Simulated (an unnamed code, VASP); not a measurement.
**One calculation of W3C, two programs**

File INCAR:

```
PREC = Accurate
ENCUT = 520
EDIFF = 1E-7
ISMEAR = 0
SIGMA = 0.1
LREAL = False
LASPH = True
NELM = 60
ALGO = Normal
ISIF = 2
LWAVE = False
LCHARG = False
LDIPOL = True
IDIPOL = 3
DIPOL = 0.5 0.5 0.363
GGA = PS
NBANDS = 31
```

KPOINTS

```
regular mesh
0
Gamma
  10 10 1
```

POSCAR

```
W3C
1.0
    2.7317561349      0.0000000000      0.0000000000
   -0.9105853783      2.5755243833      0.0000000000
    0.0000000000      0.0000000000     21.3158546942
W C
3 1
Direct
    0.5000000000      0.5000000000      0.1876537468
    0.0000000000      0.0000000000      0.2888907691
    0.5000000000      0.5000000000      0.3901253228
    0.6666666667      0.6666666667      0.5838778164
```

Input for the unnamed code:

```yaml
crystal:
  lattice:
    - [2.7317561349, 0.0, 0.0]
    - [-0.9105853783, 2.5755243833, 0.0]
    - [0.0, 0.0, 21.3158546942]
  atoms:
    - { symbol: W, position: [0.5, 0.5, 0.1876537468] }
    - { symbol: W, position: [0.0, 0.0, 0.2888907691] }
    - { symbol: W, position: [0.5, 0.5, 0.3901253228] }
    - { symbol: C, position: [0.6666666667, 0.6666666667, 0.5838778164] }
basis:
  ecutwfc: 420
kpoints:
  mp_grid: { grid: [10, 10, 1] }
hamiltonian:
  xc: pbesol
scf:
  occupations: { method: gaussian, width: 0.1 }
output:
  forces: true
  eigenvalues: true
efield:
  axis: 3
  dipole_correction: true
  ramp_width: 0.04
```

Alike in both runs: task single point; functional PBEsol; k mesh 10 × 10 × 1; occupations gaussian, width 0.1 eV; no spin polarisation.

|  | VASP | unnamed code |
| --- | --- | --- |
| version | VASP 6.6.1 | unnamed code |
| potentials or method | VASP PAW PBE potentials, release 64 (W_sv, C) | scalar-relativistic, plane waves, PAW |
| plane-wave cutoff (eV) | 520 | 420 |
| valence electrons in the cell | 46 | 46 |

```tsv
	VASP	unnamed code	unnamed code less VASP
gap on the k mesh at the Fermi level (eV)	none	none	-
rms of the force components (eV/Å)	0.107	0.098	-0.0096
```

VASP's potentials were made for PBE, not for PBEsol. Atom by atom the forces differ by 0.016 eV/Å (rms over components). A gap of «none» marks a metal or a gap that the smearing closes.

Neither program's run includes spin-orbit coupling.

Time and hardware:

|  | unnamed code | VASP |
| --- | --- | --- |
| wall time | 16 s | not given |
| run on | 1 thread | 1 core |
| processor | Intel Xeon Platinum 8375C (Ice Lake) | Intel Xeon 8259CL |
| launch command | `dft run input.yaml --threads 1 --pin off --max-ram 3072MiB --backend cpu --events-out ev --progress --plain --runs-dir out` | `mpirun -np 1 vasp_std > vasp.out` |

Each run was timed once on a shared host, so it is rough. A run may also have computed things that aren't shown. The unnamed code was a development build.
